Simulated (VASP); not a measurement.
# Al3GaN4 (an interface model) in VASP: single point with PBEsol

Aim: the single point of Al3GaN4 (an interface model) with PBEsol.

Program: VASP 6.6.1. These are calculated values, not measurements. Logs are shortened: lines on timing, memory, paths and dates and some standing lists are left out, and cuts for length are marked.

**1. The cell of the first run**

The cell holds layers of an interface, 16 atoms: a = 5.073 Å, b = 3.114 Å, c = 10.891 Å, α = 90.00°, β = 90.00°, γ = 90.00°.

**2. Single point, PBEsol**

Contents of INCAR:

```
SYSTEM = Al3GaN4
ALGO     = Normal         ! electronic algorithm
EDIFF    = 1E-6           ! SCF threshold, eV
ENCUT    = 520            ! plane-wave cutoff, eV
GGA      = PS             ! functional
GGA_COMPAT= .False.      
ISIF     = 2              ! what is computed and relaxed
ISMEAR   = -1             ! smearing method
LASPH    = .True.         ! aspherical terms in the spheres
LCHARG   = .False.        ! write CHGCAR
LREAL    = .False.        ! projectors in reciprocal space
LWAVE    = .False.        ! write WAVECAR
NBANDS   = 56             ! bands
NELM     = 120            ! most SCF steps
PREC     = Accurate       ! precision mode
SIGMA    = 0.05           ! smearing width, eV
```

Contents of KPOINTS:

```
k-points
0
Gamma
  3 4 1
  0 0 0
```

Contents of POSCAR:

```
Al3GaN4
1.0
    0.0000000000      0.0000000000      5.0733110000
    3.1138160000      0.0000000000      0.0000000000
    0.0000000000     10.8910410000      0.0000000000
Ga Al N
2 6 8
Direct
    0.5166040000      0.5434600000      0.0845350000
    0.9949140000      0.0095880000      0.1755970000
    0.4907960000      0.0364610000      0.3695360000
    0.4995520000      0.5265780000      0.5927900000
    0.4939330000      0.0092110000      0.8424300000
    0.9704690000      0.4835260000      0.4297670000
    0.0029500000      0.9953480000      0.6733280000
    0.0037730000      0.4913490000      0.9239500000
    0.3951740000      0.0219630000      0.1605720000
    0.3869040000      0.5260430000      0.4151110000
    0.3804500000      0.0024850000      0.6729090000
    0.3857270000      0.5249140000      0.9245290000
    0.8639300000      0.5302470000      0.0823350000
    0.8638340000      0.0001360000      0.3540310000
    0.8733690000      0.5005930000      0.5908200000
    0.8905440000      0.9929940000      0.8345620000
```

Potentials or basis: VASP PAW PBE potentials, release 64 (Ga_d, Al, N).

Command:

```console
cat potpaw_PBE.64/Ga_d/POTCAR potpaw_PBE.64/Al/POTCAR potpaw_PBE.64/N/POTCAR > POTCAR
mpirun -np 1 vasp_std > vasp.out
```

OUTCAR:

```text
SYSTEM = Al3GaN4
   EDIFF = 1E-6
   ENCUT = 520
   GGA = PS
   ISIF = 2
   ISMEAR = -1
   LASPH = .True.
   LREAL = .False.
   NELM = 120
   PREC = Accurate

 ion  position               nearest neighbor table
   1  0.517  0.543  0.085-  13 1.76   9 1.81  12 1.87   9 1.92   5 3.01   8 3.03   5 3.12   8 3.14

   2  0.995  0.010  0.176-  13 1.92  13 2.03   9 2.04  14 2.05   8 3.12   6 3.14
   3  0.491  0.036  0.370-  10 1.69  10 1.75  14 1.90   9 2.33   4 2.87   6 2.88   4 2.90   6 3.05
                             6 3.06   6 3.22
   4  0.500  0.527  0.593-  11 1.82  15 1.90  11 1.95  10 2.02   3 2.87   3 2.90   6 2.98   7 3.04
                             7 3.07   5 3.11   7 3.14   5 3.16   7 3.17   6 3.22
   5  0.494  0.009  0.842-  12 1.84  12 1.92  11 1.93  16 2.01   1 3.01   8 3.04   8 3.09   7 3.10
                             4 3.11   8 3.12   1 3.12   4 3.16   7 3.17   8 3.17
   6  0.970  0.484  0.430-  14 1.80  15 1.82  14 1.89  10 2.12   3 2.88   4 2.98   3 3.05   3 3.06
                             7 3.06   7 3.10   2 3.14   3 3.22   4 3.22
   7  0.003  0.995  0.673-  16 1.85  15 1.90  11 1.92  15 1.93   4 3.04   6 3.06   4 3.07   5 3.10
                             6 3.10   8 3.14   4 3.14   8 3.15   4 3.17   5 3.17
   8  0.004  0.491  0.924-  13 1.87  16 1.92  16 1.93  12 1.94   1 3.03   5 3.04   5 3.09   5 3.12
                             2 3.12   7 3.14   1 3.14   7 3.15   5 3.17
   9  0.395  0.022  0.161-   1 1.81   1 1.92   2 2.04   3 2.33
  10  0.387  0.526  0.415-   3 1.69   3 1.75   4 2.02   6 2.12
  11  0.380  0.002  0.673-   4 1.82   7 1.92   5 1.93   4 1.95
  12  0.386  0.525  0.925-   5 1.84   1 1.87   5 1.92   8 1.94
  13  0.864  0.530  0.082-   1 1.76   8 1.87   2 1.92   2 2.03
  14  0.864  0.000  0.354-   6 1.80   6 1.89   3 1.90   2 2.05
  15  0.873  0.501  0.591-   6 1.82   4 1.90   7 1.90   7 1.93
  16  0.891  0.993  0.835-   7 1.85   8 1.92   8 1.93   5 2.01

  LATTYP: Found a simple orthorhombic cell.
 ALAT       =     3.1138160000
 B/A-ratio  =     1.6292905554
 C/A-ratio  =     3.4976507925

  Lattice vectors:

 A1 = (  -3.1138160000,   0.0000000000,   0.0000000000)
 A2 = (   0.0000000000,   0.0000000000,   5.0733110000)
 A3 = (   0.0000000000,  10.8910410000,   0.0000000000)

Analysis of symmetry for initial positions (statically):
=====================================================================
 Subroutine PRICEL returns:
 Original cell was already a primitive cell.

 Routine SETGRP: Setting up the symmetry group for a
 simple orthorhombic supercell.

 Subroutine GETGRP returns: Found  1 space group operations
 (whereof  1 operations were pure point group operations)
 out of a pool of  8 trial point group operations.

The static configuration has the point symmetry C_1 .

Analysis of symmetry for dynamics (positions and initial velocities):
=====================================================================
 Subroutine PRICEL returns:
 Original cell was already a primitive cell.

 Routine SETGRP: Setting up the symmetry group for a
 simple orthorhombic supercell.

 Subroutine GETGRP returns: Found  1 space group operations
 (whereof  1 operations were pure point group operations)
 out of a pool of  8 trial point group operations.

The dynamic configuration has the point symmetry C_1 .

 Subroutine INISYM returns: Found  1 space group operations
 (whereof  1 operations are pure point group operations),
 and found     1 'primitive' translations

----------------------------------------------------------------------------------------

                                     Primitive cell

  volume of cell :     172.0497

  direct lattice vectors                    reciprocal lattice vectors
     0.000000000  0.000000000  5.073311000     0.000000000  0.000000000  0.197109935
     3.113816000  0.000000000  0.000000000     0.321149355  0.000000000  0.000000000
     0.000000000 10.891041000  0.000000000     0.000000000  0.091818587  0.000000000

  length of vectors
     5.073311000  3.113816000 10.891041000     0.197109935  0.321149355  0.091818587

  position of ions in fractional coordinates (direct lattice)
     0.516604000  0.543460000  0.084535000
     0.994914000  0.009588000  0.175597000
     0.490796000  0.036461000  0.369536000
     0.499552000  0.526578000  0.592790000
     0.493933000  0.009211000  0.842430000
     0.970469000  0.483526000  0.429767000
[... 8 lines left out ...]
     0.873369000  0.500593000  0.590820000
     0.890544000  0.992994000  0.834562000

  ion indices of the primitive-cell ions
   primitive index   ion index
                 1           1
                 2           2
                 3           3
                 4           4
                 5           5
                 6           6
[... 8 lines left out ...]
                15          15
                16          16

----------------------------------------------------------------------------------------

 KPOINTS: k-points

Automatic generation of k-mesh.
 Grid dimensions read from file:
 generate k-points for:    3    4    1

 Generating k-lattice:

  Cartesian coordinates                     Fractional coordinates (reciprocal lattice)
     0.000000000  0.000000000  0.065703312     0.333333333  0.000000000  0.000000000
     0.080287339  0.000000000  0.000000000     0.000000000  0.250000000  0.000000000
     0.000000000  0.091818587  0.000000000     0.000000000  0.000000000  1.000000000

  Length of vectors
     0.065703312  0.080287339  0.091818587

  Shift w.r.t. Gamma in fractional coordinates (k-lattice)
     0.000000000  0.000000000  0.000000000

 Subroutine IBZKPT returns following result:
 ===========================================

 Found      7 irreducible k-points:

 Following reciprocal coordinates:
            Coordinates               Weight
  0.000000  0.000000  0.000000      1.000000
  0.333333  0.000000  0.000000      2.000000
  0.000000  0.250000  0.000000      2.000000
  0.333333  0.250000  0.000000      2.000000
 -0.333333  0.250000  0.000000      2.000000
  0.000000  0.500000  0.000000      1.000000
  0.333333  0.500000  0.000000      2.000000
   k-points           NKPTS =      7   k-points in BZ     NKDIM =      7   number of bands    NBANDS=     56
   number of dos      NEDOS =    301   number of ions     NIONS =     16
   total plane-waves  NPLWV =  80640
   dimension x,y,z NGX =    40 NGY =   24 NGZ =   84
   dimension x,y,z NGXF=    80 NGYF=   48 NGZF=  168
   ions per type =               2   6   8
   NGX,Y,Z   is equivalent  to a cutoff of  13.11, 12.81, 12.82 a.u.
   NGXF,Y,Z  is equivalent  to a cutoff of  26.21, 25.63, 25.64 a.u.
 SYSTEM =  Al3GaN4
   PREC   = accura    normal or accurate (medium, high low for compatibility)
   ISTART =      0    job   : 0-new  1-cont  2-samecut
   ICHARG =      2    charge: 1-file 2-atom 10-const
   ISPIN  =      1    spin polarized calculation?
   LNONCOLLINEAR =      F non collinear calculations
   LSORBIT =      F    spin-orbit coupling
   LASPH  =      T    aspherical Exc in radial PAW
   ENCUT  =  520.0 eV  38.22 Ry    6.18 a.u.   9.43  5.79 20.25*2*pi/ulx,y,z
   NELM   =    120;   NELMIN=  2; NELMDL= -5     # of ELM steps
   EDIFF  = 0.1E-05   stopping-criterion for ELM
   LREAL  =      F    real-space projection
   EDIFFG = 0.1E-04   stopping-criterion for IOM
   NSW    =      0    number of steps for IOM
   IBRION =     -1    ionic relax: 0-MD 1-quasi-New 2-CG
   NFREE  =      0    steps in history (QN), initial steepest desc. (CG)
   ISIF   =      2    stress and relaxation
   ISYM   =      2    0-nonsym 1-usesym 2-fastsym
   POTIM  = 0.5000    time-step for ionic-motion
   TEBEG  =    0.0;   TEEND  =   0.0 temperature during run
   PSTRESS=    0.0 pullay stress
   NELECT =      84.0000    total number of electrons
   NUPDOWN=      -1.0000    fix difference up-down
   EMIN   =  10.00;   EMAX   =-10.00  energy-range for DOS
   EFERMI =   0.00;   METHOD = LEGACY
   ISMEAR =    -1;   SIGMA  =   0.05  broadening in eV -4-tet -1-fermi 0-gaus
   EFERMI_NEDOS =   21; number of points for ismear=-14 and -15
   IALGO  =     38    algorithm
   IMIX   =      4    mixing-type and parameters
     AMIX     =   0.40;   BMIX     =  1.00
     AMIX_MAG =   1.60;   BMIX_MAG =  1.00
  volume/ion in A,a.u.               =      10.75        72.57
  Fermi-wavevector in a.u.,A,eV,Ry     =   1.289090  2.436027 22.609531  1.661754
  Thomas-Fermi vector in A             =   2.421004
   LORBIT       =      0    0 simple, 1 ext, 2 COOP (PROOUT), +10 PAW based schemes
   GGA     = PS    functional components
   LHFCALC =     F    Hartree Fock is set to
   AEXX    =    0.0000 exact exchange contribution
   IVDW    =     0    specifies the selected vdW correction
   LEPSILON=     F    determine dielectric tensor
   LRPA    =     F    only Hartree local field effects (RPA)
 non-spin polarized calculation
  energy-cutoff  :      520.00
  volume of cell :      172.05
 maximum number of plane-waves:      4646
 NGX is ok and might be reduce to    40

 number of electron      83.9999997 magnetization

 Free energy of the ion-electron system (eV)
  ---------------------------------------------------
  ext. energy  EPLUGINS =         0.00000000
  ---------------------------------------------------
  free energy    TOTEN  =      -117.39542425 eV

  energy without entropy =     -117.39542425  energy(sigma->0) =     -117.39542425

 E-fermi :   7.8975     XC(G=0): -11.2819

 val. band max:        6.7837512348   @ k =   0.0000   0.0000   0.0000
 cond. band min:       9.0038037756   @ k =   0.0000   0.0000   0.0000
 fundamental gap:      2.2200525408
 Fermi energy:         7.8974602653

 k-point     1 :       0.0000    0.0000    0.0000
  band No.  band energies     occupation
      1      -9.7891      2.00000
      2      -9.1901      2.00000
      3      -8.8914      2.00000
      4      -8.2368      2.00000
      5      -7.8652      2.00000
      6      -7.8004      2.00000
[... 46 lines left out ...]
     53      13.5668      0.00000
     54      14.8007      0.00000

 k-point     2 :       0.3333    0.0000    0.0000
  band No.  band energies     occupation
      1      -9.4207      2.00000
      2      -8.9619      2.00000
      3      -8.6461      2.00000
      4      -8.4299      2.00000
      5      -8.1516      2.00000
      6      -7.8313      2.00000
[... 46 lines left out ...]
     53      14.3153      0.00000
     54      14.5963      0.00000

 k-point     3 :       0.0000    0.2500    0.0000
  band No.  band energies     occupation
      1      -9.2375      2.00000
      2      -8.8712      2.00000
      3      -8.4551      2.00000
      4      -7.9907      2.00000
      5      -7.7127      2.00000
      6      -7.6328      2.00000
[... 46 lines left out ...]
     53      14.1159      0.00000
     54      14.2671      0.00000

 k-point     4 :       0.3333    0.2500    0.0000
  band No.  band energies     occupation
      1      -8.9244      2.00000
      2      -8.7191      2.00000
      3      -8.2523      2.00000
      4      -8.0588      2.00000
      5      -7.9011      2.00000
      6      -7.6599      2.00000
[... 46 lines left out ...]
     53      13.9223      0.00000
     54      14.1866      0.00000

 k-point     5 :      -0.3333    0.2500    0.0000
  band No.  band energies     occupation
      1      -8.9252      2.00000
      2      -8.7169      2.00000
      3      -8.2531      2.00000
      4      -8.0587      2.00000
      5      -7.9034      2.00000
      6      -7.6604      2.00000
[... 46 lines left out ...]
     53      13.9583      0.00000
     54      14.2158      0.00000

 k-point     6 :       0.0000    0.5000    0.0000
  band No.  band energies     occupation
      1      -8.6670      2.00000
      2      -8.1547      2.00000
      3      -7.8648      2.00000
      4      -7.7715      2.00000
      5      -7.6536      2.00000
      6      -7.6279      2.00000
[... 46 lines left out ...]
     53      14.0506      0.00000
     54      14.4095      0.00000

 k-point     7 :       0.3333    0.5000    0.0000
  band No.  band energies     occupation
      1      -8.6042      2.00000
      2      -7.9814      2.00000
      3      -7.7922      2.00000
      4      -7.6827      2.00000
      5      -7.6342      2.00000
      6      -7.5779      2.00000
[... 46 lines left out ...]
     53      13.9317      0.00000
     54      14.3199      0.00000
 [bands above 54 left out]

------------------------ aborting loop because EDIFF is reached ----------------------------------------

  FORCE on cell =-STRESS in cart. coord.  units (eV):
  Direction    XX          YY          ZZ          XY          YZ          ZX
  --------------------------------------------------------------------------------------
  -------------------------------------------------------------------------------------
  Total       12.0333330      0.5234035      0.7513815      2.8020608     -0.9477020     -0.7971631
  in kB      112.0579555      4.8740880      6.9970872     26.0936185     -8.8252809     -7.4234188
  external PRESSURE =      41.3097102 kB  Pullay stress =       0.0000000 kB

 VOLUME and BASIS-vectors are now :
 -----------------------------------------------------------------------------
  energy-cutoff  :      520.00
  volume of cell :      172.05
      direct lattice vectors                 reciprocal lattice vectors
     0.000000000  0.000000000  5.073311000     0.000000000  0.000000000  0.197109935
     3.113816000  0.000000000  0.000000000     0.321149355  0.000000000  0.000000000
     0.000000000 10.891041000  0.000000000     0.000000000  0.091818587  0.000000000

 POSITION                                       TOTAL-FORCE (eV/Angst)
 -----------------------------------------------------------------------------------
      1.69223      0.92067      2.62089        -1.329908      1.169278     -2.737585
      0.02986      1.91243      5.04751         0.557482     -0.269621      1.027177
      0.11353      4.02463      2.48996        -1.740931     -5.619328      1.577540
      1.63967      6.45610      2.53438        -1.156110     -0.081049     -0.103746
      0.02868      9.17494      2.50588         0.606325     -0.229625      0.855620
      1.50561      4.68061      4.92349         1.377708     -0.806513      1.657045
[... 8 lines left out ...]
      1.55875      6.43464      4.43087        -0.139609      0.766570      0.229369
      3.09200      9.08925      4.51801         0.202065      0.873405     -0.736778
 -----------------------------------------------------------------------------------
    total drift:                                0.000892     -0.000299      0.000776

  FREE ENERGIE OF THE ION-ELECTRON SYSTEM (eV)
  ---------------------------------------------------
  free  energy   TOTEN  =      -117.3954242541 eV

  energy  without entropy=     -117.3954242540  energy(sigma->0) =     -117.39542425
```

Wall time 82 s (1 thread of Intel Xeon 8481C, shared host); peak memory 0.28 GiB.

What came out:

| Quantity | Value |
| --- | --- |
| Free energy | -117.3954 eV |
| Pressure | 4.1 GPa |
| Largest force | 6.091 eV/Å |
| Band gap on the k mesh | 2.22 eV |

Forces in eV/Å, atoms in the order of the input:
```
Ga  -1.330  1.169 -2.738
Ga   0.557 -0.270  1.027
Al  -1.741 -5.619  1.578
Al  -1.156 -0.081 -0.104
Al   0.606 -0.230  0.856
Al   1.378 -0.807  1.657
Al   0.247  0.039 -0.262
Al   0.380 -0.462  0.275
N    1.316  3.082 -1.928
N    1.036  4.098 -2.835
N    1.069 -0.135 -0.230
N   -0.980 -2.181 -1.013
N   -0.796  0.577  3.822
N   -0.648 -0.821  0.403
N   -0.140  0.767  0.229
N    0.202  0.873 -0.737
```

Caveat: the k points lie up to 0.58 Å⁻¹ apart; the PAW data sets were made with another functional, which shifts forces and pressure a little.
